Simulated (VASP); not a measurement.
# SrTiO3 (P1) in VASP: further runs

Runs on SrTiO3. Level: PBE+U. Tasks: relaxation of the atoms, single point.

Everything below comes from runs of VASP 6.6.1. Logs are shortened: lines on timing, memory, paths and dates and some standing lists are left out, and cuts for length are marked.

### 1 The cell of the first run

The typed cell holds 5 atoms: a = 3.959 Å, b = 3.963 Å, c = 3.971 Å, α = 91.81°, β = 87.28°, γ = 91.85°.

### 2 Relaxation of the atoms, PBE+U, collinear spin, zero start

Input file INCAR:

```
SYSTEM = SrTiO3
  ALGO = Normal
  EDIFF = 1E-6
  EDIFFG = -0.01
  ENCUT = 520
  GGA = PE
  IBRION = 2
  ISIF = 2
  ISMEAR = -1
  ISPIN = 2
  KPAR = 4
  LASPH = .True.
  LCHARG = .False.
  LDAU = .True.
  LDAUJ = 0 0 0
  LDAUL = -1 2 -1
  LDAUPRINT = 1
  LDAUTYPE = 2
  LDAUU = 0 4.19 0
  LMAXMIX = 4
  LORBIT = 11
  LREAL = .False.
  LWAVE = .False.
  MAGMOM = 0 0 0 0 0
  NELM = 150
  NSW = 60
  PREC = Accurate
  SIGMA = 0.083
```

Input file KPOINTS:

```
Automatic mesh
0
Gamma
  5 5 5
  0.5 0 0
```

Input file POSCAR:

```
SrTiO3
1.0
    3.9578010000     -0.0632810000      0.0935220000
   -0.0632810000      3.9624200000     -0.0619240000
    0.0935220000     -0.0619240000      3.9693280000
Sr Ti O
1 1 3
Direct
    0.0069660000      0.9885060000      0.9879490000
    0.4842240000      0.4575940000      0.4569880000
    0.9900800000      0.5447070000      0.5140910000
    0.4243770000      0.9802080000      0.5326750000
    0.4864080000      0.5119240000      0.0145950000
```

Potentials or basis: VASP PAW PBE potentials, release 64 (Sr_sv, Ti_sv, O).

Command:

```
cat potpaw_PBE.64/Sr_sv/POTCAR potpaw_PBE.64/Ti_sv/POTCAR potpaw_PBE.64/O/POTCAR > POTCAR
mpirun -np 4 vasp_std > vasp.out
```

OUTCAR:

```text
SYSTEM = SrTiO3
   EDIFF = 1E-6
   EDIFFG = -0.01
   ENCUT = 520
   GGA = PE
   IBRION = 2
   ISIF = 2
   ISMEAR = -1
   ISPIN = 2
   LASPH = .True.
   LORBIT = 11
   LREAL = .False.
   NELM = 150
   NSW = 60
   PREC = Accurate

 ion  position               nearest neighbor table
   1  0.007  0.989  0.988-   4 2.39   3 2.54   5 2.73   5 2.75   5 2.77   3 2.77   4 2.79   3 2.95
                             5 2.97   3 2.99   4 3.00   4 3.09   2 3.22   2 3.30   2 3.33   2 3.43
   2  0.484  0.458  0.457-   5 1.78   4 1.93   3 2.00   3 2.04   4 2.10   5 2.22   1 3.22   1 3.30
                             1 3.33   1 3.43   1 3.47   1 3.51   1 3.61   1 3.62
   3  0.990  0.545  0.514-   2 2.00   2 2.04   1 2.54   1 2.77   1 2.95   1 2.99
   4  0.424  0.980  0.533-   2 1.93   2 2.10   1 2.39   1 2.79   1 3.00   1 3.09
   5  0.486  0.512  0.015-   2 1.78   2 2.22   1 2.73   1 2.75   1 2.77   1 2.97

  LATTYP: Found a triclinic cell.
 ALAT       =     3.9594115226
 B/A-ratio  =     1.3822945144
 C/A-ratio  =     1.0010096275
 COS(alpha) =     0.0004567131
 COS(beta)  =     0.0323072882
 COS(gamma) =     0.6890428389

  Lattice vectors:

 A1 = (  -3.9578010000,   0.0632810000,  -0.0935220000)
 A2 = (  -3.8642790000,   0.0013570000,   3.8758060000)
 A3 = (  -0.0632810000,   3.9624200000,  -0.0619240000)

Analysis of symmetry for initial positions (statically):
=====================================================================
 Subroutine PRICEL returns:
 Original cell was already a primitive cell.

 Routine SETGRP: Setting up the symmetry group for a
 triclinic supercell.

 Subroutine GETGRP returns: Found  1 space group operations
 (whereof  1 operations were pure point group operations)
 out of a pool of  2 trial point group operations.

The static configuration has the point symmetry C_1 .

Analysis of symmetry for dynamics (positions and initial velocities):
=====================================================================
 Subroutine PRICEL returns:
 Original cell was already a primitive cell.

 Routine SETGRP: Setting up the symmetry group for a
 triclinic supercell.
[... 189 lines left out ...]
  in kB       29.9927553     15.2218741    115.1515865     42.0050038     40.7356226    -58.6037502
  external PRESSURE =      53.4554053 kB  Pullay stress =       0.0000000 kB
[... 102 lines left out ...]
  FREE ENERGIE OF THE ION-ELECTRON SYSTEM (eV)
  ---------------------------------------------------
  free  energy   TOTEN  =       -37.0676596695 eV

  energy  without entropy=      -37.0676595982  energy(sigma->0) =      -37.06765963

[... ionic steps 4 to 21 ...]

--------------------------------------- Ionic step       22  -------------------------------------------

 number of electron      39.9999997 magnetization       0.0000000

 number of electron      39.9999997 magnetization      -0.0000000
[... 75 lines left out ...]
--------------------------------------- Ionic step       24  -------------------------------------------

 number of electron      39.9999997 magnetization       0.0000000

atom =   2  type =  2  l = 2

 onsite density matrix

spin component  1

  0.1013 -0.0004  0.0025  0.0002 -0.0000
 -0.0004  0.1007 -0.0012  0.0002  0.0021
  0.0025 -0.0012  0.2433  0.0018 -0.0006
  0.0002  0.0002  0.0018  0.1011  0.0033
 -0.0000  0.0021 -0.0006  0.0033  0.2450

spin component  2

  0.1013 -0.0004  0.0025  0.0002 -0.0000
 -0.0004  0.1007 -0.0012  0.0002  0.0021
  0.0025 -0.0012  0.2433  0.0018 -0.0006
  0.0002  0.0002  0.0018  0.1011  0.0033
 -0.0000  0.0021 -0.0006  0.0033  0.2450

 occupancies and eigenvectors

  o =  0.1004  v = -0.4142 -0.8429 -0.0039  0.3435  0.0045  0.0000  0.0000  0.0000  0.0000  0.0000      0.0000  0.0000  0.0000  0.0000  0.0000  0.0000  0.0000  0.0000  0.0000  0.0000
  o =  0.1004  v =  0.0000  0.0000  0.0000  0.0000  0.0000 -0.4142 -0.8429 -0.0039  0.3435  0.0045      0.0000  0.0000  0.0000  0.0000  0.0000  0.0000  0.0000  0.0000  0.0000  0.0000
  o =  0.1011  v =  0.0188 -0.3851  0.0080 -0.9223  0.0268  0.0000  0.0000  0.0000  0.0000  0.0000      0.0000  0.0000  0.0000  0.0000  0.0000  0.0000  0.0000  0.0000  0.0000  0.0000
  o =  0.1011  v =  0.0000  0.0000  0.0000  0.0000  0.0000  0.0188 -0.3851  0.0080 -0.9223  0.0268      0.0000  0.0000  0.0000  0.0000  0.0000  0.0000  0.0000  0.0000  0.0000  0.0000
  o =  0.1015  v =  0.9098 -0.3756 -0.0217  0.1752  0.0018  0.0000  0.0000  0.0000  0.0000  0.0000      0.0000  0.0000  0.0000  0.0000  0.0000  0.0000  0.0000  0.0000  0.0000  0.0000
  o =  0.1015  v =  0.0000  0.0000  0.0000  0.0000  0.0000  0.9098 -0.3756 -0.0217  0.1752  0.0018      0.0000  0.0000  0.0000  0.0000  0.0000  0.0000  0.0000  0.0000  0.0000  0.0000
  o =  0.2431  v = -0.0171  0.0036 -0.9553 -0.0187 -0.2944  0.0000  0.0000  0.0000  0.0000  0.0000      0.0000  0.0000  0.0000  0.0000  0.0000  0.0000  0.0000  0.0000  0.0000  0.0000
  o =  0.2431  v =  0.0000  0.0000  0.0000  0.0000  0.0000 -0.0171  0.0036 -0.9553 -0.0187 -0.2944      0.0000  0.0000  0.0000  0.0000  0.0000  0.0000  0.0000  0.0000  0.0000  0.0000
  o =  0.2453  v =  0.0055 -0.0166  0.2946 -0.0182 -0.9553  0.0000  0.0000  0.0000  0.0000  0.0000      0.0000  0.0000  0.0000  0.0000  0.0000  0.0000  0.0000  0.0000  0.0000  0.0000
  o =  0.2453  v =  0.0000  0.0000  0.0000  0.0000  0.0000  0.0055 -0.0166  0.2946 -0.0182 -0.9553      0.0000  0.0000  0.0000  0.0000  0.0000  0.0000  0.0000  0.0000  0.0000  0.0000

 number of electron      39.9999997 magnetization      -0.0000000

 Free energy of the ion-electron system (eV)
  ---------------------------------------------------
  ext. energy  EPLUGINS =         0.00000000
  ---------------------------------------------------
  free energy    TOTEN  =       -37.20389813 eV

  energy without entropy =      -37.20389786  energy(sigma->0) =      -37.20389800

 E-fermi :   5.1325     XC(G=0): -11.0515

 val. band max:        3.9399107810   @ k =   0.5000   0.4000   0.4000
 cond. band min:       6.2235224722   @ k =   0.1000   0.0000   0.0000
 fundamental gap:      2.2836116912
 Fermi energy:         5.1325006958

 spin component 1

 k-point     1 :       0.1000    0.0000    0.0000
  band No.  band energies     occupation
      1     -53.8055      1.00000
      2     -29.9972      1.00000
      3     -29.9858      1.00000
      4     -29.9423      1.00000
      5     -28.9572      1.00000
      6     -13.3783      1.00000
[... 1323 lines left out ...]
  FREE ENERGIE OF THE ION-ELECTRON SYSTEM (eV)
  ---------------------------------------------------
  free  energy   TOTEN  =       -37.2038981334 eV

  energy  without entropy=      -37.2038978643  energy(sigma->0) =      -37.20389800

 reached required accuracy - stopping structural energy minimisation

 total charge

# of ion       s       p       d       tot
------------------------------------------
    1        1.997   5.790   0.190   7.978
    2        2.227   6.304   1.556  10.087
    3        1.561   3.491   0.000   5.052
    4        1.561   3.491   0.000   5.053
    5        1.561   3.490   0.000   5.050
--------------------------------------------------
tot          8.908  22.566   1.747  33.221

 magnetization (x)

# of ion       s       p       d       tot
------------------------------------------
    1       -0.000   0.000   0.000   0.000
    2       -0.000  -0.000  -0.000  -0.000
    3       -0.000  -0.000   0.000  -0.000
    4       -0.000  -0.000   0.000  -0.000
    5       -0.000  -0.000   0.000  -0.000
--------------------------------------------------
tot         -0.000   0.000  -0.000   0.000
```

Run time: 6.2 min. Hardware: 4 MPI ranks of Intel Xeon 6975P-C (Granite Rapids), shared host; peak memory 0.3 GiB.

Results:

* Free energy: -37.2039 eV
* Energy gained by relaxing: 148.5 meV/atom
* Ionic steps: 24
* Pressure after relaxing: 1.1 GPa
* Largest force after relaxing: 0.009 eV/Å
* Band gap on the k mesh: 2.28 eV (least direct gap 2.64 eV)
* Net moment: 0.00 μB per cell
* Valence electrons inside the program's atomic spheres: Sr 7.98; Ti 10.09; O 5.05

Forces on the atoms (eV/Å):
```
Sr  -0.009 -0.002  0.000
Ti   0.006 -0.003 -0.002
O    0.005 -0.001  0.002
O    0.001  0.003  0.006
O   -0.002  0.003 -0.007
```

Stress tensor (GPa, compression positive):
```
 1.37  3.34 -5.03
 3.34  1.11  3.26
-5.03  3.26  0.76
```

The path:
```
step  energy change (eV)  largest force (eV/Å)  pressure (GPa)
   1              0.0000                3.0699            5.35
   2             -0.5918                0.8247            2.38
   3             -0.6063                1.1002            2.99
   4             -0.6077                1.0115            2.80
   5             -0.7014                0.3407            1.85
   6             -0.7145                0.3341            1.57
   7             -0.7282                0.2208            1.37
   8             -0.7381                0.1268            1.19
   9             -0.7381                0.1267            1.19
  10             -0.7408                0.0617            1.18
  11             -0.7409                0.0611            1.18
  12             -0.7415                0.0342            1.16
  13             -0.7415                0.0380            1.15
  14             -0.7418                0.0251            1.15
  15             -0.7418                0.0428            1.15
  16             -0.7421                0.0271            1.13
  17             -0.7422                0.0282            1.11
  18             -0.7421                0.0500            1.09
  19             -0.7422                0.0330            1.10
  20             -0.7424                0.0164            1.10
  21             -0.7424                0.0192            1.09
  22             -0.7425                0.0167            1.08
  23             -0.7425                0.0167            1.08
  24             -0.7426                0.0087            1.08
```

Final structure:
```
CELL_PARAMETERS angstrom
3.95780 -0.06328 0.09352
-0.06328 3.96242 -0.06192
0.09352 -0.06192 3.96933
ATOMIC_POSITIONS crystal
Sr 0.97938 0.99650 0.00193
Ti 0.47846 0.49666 0.50151
O 0.97813 0.49680 0.50111
O 0.47793 0.99658 0.50058
O 0.47816 0.49640 0.00117
```

Levels at points of the mesh, in eV from the valence-band top:
Spin up:
```
           k point  band 16  band 17  band 18  band 19  band 20  band 21  band 22  band 23  band 24
(0.50, 0.00, 0.00)    -2.13    -2.12    -1.86    -0.93    -0.63     2.49     3.98     4.08     4.10
```
Spin down:
```tsv
k point	band 16	band 17	band 18	band 19	band 20	band 21	band 22	band 23	band 24
(0.50, 0.00, 0.00)	-2.13	-2.12	-1.86	-0.93	-0.63	2.49	3.98	4.08	4.10
```

Eigenvalues of the final occupation matrices:
```csv
site,spin,trace,eigenvalues
site 2 d,1,0.79,0.10 0.10 0.10 0.24 0.25
site 2 d,2,0.79,0.10 0.10 0.10 0.24 0.25
```

Caveat: a shifted mesh leaves out Γ, where band edges can lie.

### 3 Single point, PBE+U, collinear spin, zero start

POSCAR is that of step 2.

Input file INCAR.step1:

```
  PREC = Accurate
  ENCUT = 520
  EDIFF = 1E-6
  ISMEAR = -1
  SIGMA = 0.083
  LREAL = False
  LASPH = True
  NELM = 150
  ALGO = Normal
  ISIF = 2
  LWAVE = False
  LCHARG = True
  ISPIN = 2
  MAGMOM = 0 0 0 0 0
  LMAXMIX = 4
  LDAU = True
  LDAUTYPE = 2
  LDAUL = -1 2 -1
  LDAUU = 0 4.19 0
  LDAUJ = 0 0 0
  LDAUPRINT = 1
  GGA = PE
  NBANDS = 32
```

Input file KPOINTS.step1:

```
Automatic mesh
0
Gamma
  5 5 5
  0.5 0 0
```

Input file INCAR.step2:

```
  PREC = Accurate
  ENCUT = 520
  EDIFF = 1E-6
  ISMEAR = -5
  SIGMA = 0.083
  LREAL = False
  LASPH = True
  NELM = 150
  ALGO = Normal
  ISIF = 2
  LWAVE = False
  LCHARG = False
  ISPIN = 2
  MAGMOM = 0 0 0 0 0
  LORBIT = 11
  LMAXMIX = 4
  LDAU = True
  LDAUTYPE = 2
  LDAUL = -1 2 -1
  LDAUU = 0 4.19 0
  LDAUJ = 0 0 0
  LDAUPRINT = 1
  GGA = PE
  NEDOS = 1001
  ICHARG = 11
```

Input file KPOINTS.step2:

```
regular mesh
0
Gamma
  8 8 8
```

Potentials or basis: VASP PAW PBE potentials, release 64 (Sr_sv, Ti_sv, O).

Command:

```
cat potpaw_PBE.64/Sr_sv/POTCAR potpaw_PBE.64/Ti_sv/POTCAR potpaw_PBE.64/O/POTCAR > POTCAR
cp INCAR.step1 INCAR
cp KPOINTS.step1 KPOINTS
mpirun -np 1 vasp_std > vasp.out
cp INCAR.step2 INCAR
cp KPOINTS.step2 KPOINTS
mpirun -np 1 vasp_std > vasp.out
```

Run time: 18 min. Hardware: 1 thread of Intel Xeon 8259CL, shared host; peak memory 0.66 GiB.

The run converged. Its results:

| Quantity | Value |
| --- | --- |
| Net moment | 0.00 μB per cell |
| Valence electrons inside the program's atomic spheres | Sr 8.02; Ti 10.19; O 5.04, 5.05, 5.07 |

Levels at points of the mesh, in eV from the valence-band top:
Spin up:
| k point | band 18 | band 19 | band 20 | band 21 | band 22 | band 23 |
| --- | --- | --- | --- | --- | --- | --- |
| (0.00, 0.00, 0.00) | -1.35 | -1.06 | -0.54 | 2.66 | 2.98 | 3.28 |
| (0.50, 0.00, 0.00) | -1.92 | -1.52 | -1.20 | 3.23 | 3.53 | 4.09 |
| (0.00, 0.50, 0.00) | -1.95 | -1.36 | -0.90 | 2.93 | 3.54 | 4.08 |
| (0.50, 0.50, 0.00) | -1.93 | -1.90 | -0.08 | 3.65 | 3.86 | 4.17 |
| (0.00, 0.00, 0.50) | -2.05 | -1.50 | -0.61 | 3.18 | 4.03 | 4.08 |
| (0.50, 0.00, 0.50) | -1.76 | -1.33 | -0.40 | 3.67 | 4.06 | 4.40 |
| (0.00, 0.50, 0.50) | -1.62 | -1.32 | -0.53 | 3.88 | 4.13 | 4.22 |
| (0.50, 0.50, 0.50) | -0.59 | -0.35 | 0.00 | 3.75 | 4.20 | 4.53 |
Spin down:
```tsv
k point	band 17	band 18	band 19	band 20	band 21	band 22	band 23	band 24
(0.00, 0.00, 0.00)	-1.52	-1.35	-1.06	-0.54	2.66	2.98	3.28	4.35
(0.50, 0.00, 0.00)	-2.22	-1.92	-1.52	-1.20	3.23	3.53	4.09	4.45
(0.00, 0.50, 0.00)	-2.01	-1.95	-1.36	-0.90	2.93	3.54	4.08	4.34
(0.50, 0.50, 0.00)	-2.18	-1.93	-1.90	-0.08	3.65	3.86	4.17	4.52
(0.00, 0.00, 0.50)	-2.46	-2.05	-1.50	-0.61	3.18	4.03	4.08	4.43
(0.50, 0.00, 0.50)	-1.95	-1.76	-1.33	-0.40	3.67	4.06	4.40	4.76
(0.00, 0.50, 0.50)	-1.88	-1.62	-1.32	-0.53	3.88	4.13	4.22	4.87
(0.50, 0.50, 0.50)	-3.27	-0.59	-0.35	0.00	3.75	4.20	4.53	5.75
```

Eigenvalues of the final occupation matrices:
```
    site  spin  trace               eigenvalues
site 2 d     1   0.84  0.10 0.12 0.13 0.23 0.27
site 2 d     2   0.84  0.10 0.12 0.13 0.23 0.27
```
